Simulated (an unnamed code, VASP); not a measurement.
One calculation of Pt, two programs

File INCAR:

```
SYSTEM = Pt
ALGO = Fast ; EDIFF = 1E-6
ENCUT = 520 ; GGA = PE
ISIF = 2 ; ISMEAR = 0
LASPH = .TRUE. ; LCHARG = .FALSE.
LREAL = .FALSE. ; LWAVE = .FALSE.
NBANDS = 39 ; NELM = 60
PREC = Accurate ; SIGMA = 0.15
```

The input KPOINTS:

```
k-points
0
G
  19 19 4
  0 0 0
```

Contents of POSCAR:

```
Pt
1.0
    1.9579000000     -1.9579000000      0.0000000000
    1.9579000000      0.0000000000     -1.9579000000
    8.9863005384      8.9863005384      8.9863005384
Pt
6
Direct
    0.6666666667      0.6666666667      0.0726108373
    0.0000000000      0.0000000000      0.7988644614
    0.3333333333      0.3333333333      0.2178615622
    0.6666666667      0.6666666667      0.5083630118
    0.0000000000      0.0000000000      0.3631122870
    0.3333333333      0.3333333333      0.6536137366
```

Input for the unnamed code:

```yaml
crystal:
  lattice:
    - [1.9579, -1.9579, 0.0]
    - [1.9579, 0.0, -1.9579]
    - [8.9863005384, 8.9863005384, 8.9863005384]
  atoms:
    - { symbol: Pt, position: [0.6666666667, 0.6666666667, 0.0726108373] }
    - { symbol: Pt, position: [0.0, 0.0, 0.7988644614] }
    - { symbol: Pt, position: [0.3333333333, 0.3333333333, 0.2178615622] }
    - { symbol: Pt, position: [0.6666666667, 0.6666666667, 0.5083630118] }
    - { symbol: Pt, position: [0.0, 0.0, 0.363112287] }
    - { symbol: Pt, position: [0.3333333333, 0.3333333333, 0.6536137366] }
basis:
  ecutwfc: 420
kpoints:
  mp_grid: { grid: [19, 19, 4] }
hamiltonian:
  xc: pbe
scf:
  occupations: { method: gaussian, width: 0.15 }
output:
  forces: true
  stress: true
  eigenvalues: true
```

Alike in both runs: task single point; functional PBE; k mesh 19 × 19 × 4; occupations gaussian, width 0.15 eV; no spin polarisation.

|  | VASP | unnamed code |
| --- | --- | --- |
| version | VASP 6.6.1 | unnamed code |
| potentials or method | VASP PAW PBE potentials, release 64 (Pt) | scalar-relativistic, plane waves, PAW |
| plane-wave cutoff (eV) | 520 | 420 |
| valence electrons in the cell | 60 | 108 |

The unnamed code gave:

- gap on the k mesh at the Fermi level (eV): none
- pressure (GPa): 4.3
- traceless stress, the component that is largest in VASP (GPa): 1.47
- rms of the force components (eV/Å): 0.249

**Question.** What did VASP give for the same quantities?

**Answer.** gap on the k mesh at the Fermi level (eV): none; pressure (GPa): 3.9; traceless stress, the component that is largest in VASP (GPa): 1.46; rms of the force components (eV/Å): 0.240.

Atom by atom the forces differ by 0.009 eV/Å (rms over components). A gap of «none» marks a metal or a gap that the smearing closes. With one functional, cell and mesh, what is left measures potentials, basis and numerics. VASP's potentials hold 60 valence electrons a cell and the unnamed code's 108, so a difference there can come from the potentials and not from the codes.

Neither program's run includes spin-orbit coupling.

Cost of the runs:

- unnamed code: 45 s of wall time on 2 threads of an Intel Xeon at 2.5 GHz (Skylake/Cascade Lake), started by `dft run input.yaml --threads 2 --pin off --max-ram 5120MiB --backend cpu --events-out ev --progress --plain --runs-dir out`.

Each time is that of a single run on a host shared with other jobs, which can slow it. A time includes anything else that the run computed. The unnamed code was a development build.
